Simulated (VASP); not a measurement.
Input of a VASP 6.6.1 run:

File INCAR:

```
SYSTEM = CsPbCl3
PREC = Accurate
ENCUT = 520
EDIFF = 1E-6
ISMEAR = 0
SIGMA = 0.05
LREAL = .FALSE.
LASPH = .TRUE.
NELM = 60
ALGO = Normal
ISIF = 2
LWAVE = .FALSE.
LCHARG = .FALSE.
GGA = PE
NBANDS = 30
```

Contents of KPOINTS:

```
regular mesh
0
G
  6 6 6
  0 0 0
```

Contents of POSCAR:

```
CsPbCl3
1.0
    5.8572250000      0.0000000000      0.0000000000
    0.0000000000      5.3527750000      0.0000000000
    0.0000000000      0.0000000000      5.6050000000
Cs Pb Cl
1 1 3
Direct
    0.0000000000      0.0000000000      0.0000000000
    0.5000000000      0.5000000000      0.5000000000
    0.0000000000      0.5000000000      0.5000000000
    0.5000000000      0.0000000000      0.5000000000
    0.5000000000      0.5000000000      0.0000000000
```

Potentials or basis: VASP PAW PBE potentials, release 64 (Cs_sv, Pb_d, Cl).

Command:

```sh
$ cat potpaw_PBE.64/Cs_sv/POTCAR potpaw_PBE.64/Pb_d/POTCAR potpaw_PBE.64/Cl/POTCAR > POTCAR
$ mpirun -np 1 vasp_std > vasp.out
```

Estimate the band gap on the k mesh.

1.53 eV.

Estimate the pressure.

2.2 GPa.

Stress tensor (GPa, compression positive):
```
-0.23  0.00  0.00
 0.00  4.94  0.00
 0.00  0.00  1.76
```

Caveat: the cell differs from its parent crystal (strain +0.0450 x Voigt [1, -1, 0, 0, 0, 0]); the stress differs along the axes, from -0 to 5 GPa; spin-orbit coupling is left out, which moves the levels of the heavy elements. A k mesh can miss the band edges.

The PBE single point behind this (5 atoms in its input) took 1.9 min of wall time on one MPI rank of Intel Xeon 6975P-C (Granite Rapids). The host was shared with other jobs.
